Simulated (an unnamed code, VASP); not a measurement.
**Two plane-wave programs on BaF2**

INCAR

```
PREC = Accurate ; ENCUT = 600
EDIFF = 1E-6 ; ISMEAR = 0
SIGMA = 0.05 ; LREAL = F
LASPH = T ; NELM = 120
ALGO = Normal ; ISIF = 2
LWAVE = F ; LCHARG = T
GGA = PE ; LELF = T
LVHAR = T ; NBANDS = 19
GGA_COMPAT = F
```

KPOINTS

```
regular mesh
0
Gamma
  6 6 6
```

The input POSCAR:

```
BaF2
1.0
    0.0000000000      3.1619873032      3.1619873032
    3.1619873032      0.0000000000      3.1619873032
    3.1619873032      3.1619873032      0.0000000000
Ba F
1 2
Direct
    0.0000000000      0.0000000000      0.0000000000
    0.2500000000      0.2500000000      0.2500000000
    0.7500000000      0.7500000000      0.7500000000
```

Input for the unnamed code:

```yaml
crystal:
  lattice:
    - [0.0, 3.1619873032, 3.1619873032]
    - [3.1619873032, 0.0, 3.1619873032]
    - [3.1619873032, 3.1619873032, 0.0]
  atoms:
    - { symbol: Ba, position: [0.0, 0.0, 0.0] }
    - { symbol: F, position: [0.25, 0.25, 0.25] }
    - { symbol: F, position: [0.75, 0.75, 0.75] }
basis:
  ecutwfc: 420
kpoints:
  mp_grid: { grid: [6, 6, 6] }
hamiltonian:
  xc: pbe
scf:
  occupations: { method: gaussian, width: 0.05 }
output:
  forces: true
  stress: true
  eigenvalues: true
```

Alike in both runs: task single point; functional PBE; k mesh 6 × 6 × 6; occupations gaussian, width 0.05 eV; no spin polarisation.

```csv
,VASP,unnamed code
version,VASP 6.6.1,unnamed code
potentials or method,"VASP PAW PBE potentials, release 64 (Ba_sv, F)","scalar-relativistic, plane waves, PAW"
plane-wave cutoff (eV),600,420
valence electrons in the cell,24,24
```

The unnamed code gave:

* gap on the k mesh at the Fermi level (eV): 6.58
* least direct gap on the mesh (eV): 6.63
* pressure (GPa): -1.8

Problem. What did VASP give for the same quantities?

Solution. gap on the k mesh at the Fermi level (eV): 6.51; least direct gap on the mesh (eV): 6.56; pressure (GPa): -1.1.

With one functional, cell and mesh, what is left measures potentials, basis and numerics.

Neither program's run includes spin-orbit coupling.

Run times:

|  | unnamed code | VASP |
| --- | --- | --- |
| wall time | 0.69 s | not given |
| run on | 1 thread | 1 core |
| processor | not recorded | Intel Xeon 8259CL |
| launch command | `dft run input.yaml --threads 1 --pin off --max-ram 1228MiB --backend cpu --events-out ev --progress --plain --runs-dir out` | `mpirun -np 1 vasp_std > vasp.out` |

Each time is that of a single run on a host shared with other jobs, which can slow it. A time includes anything else that the run computed. The unnamed code was a development build.
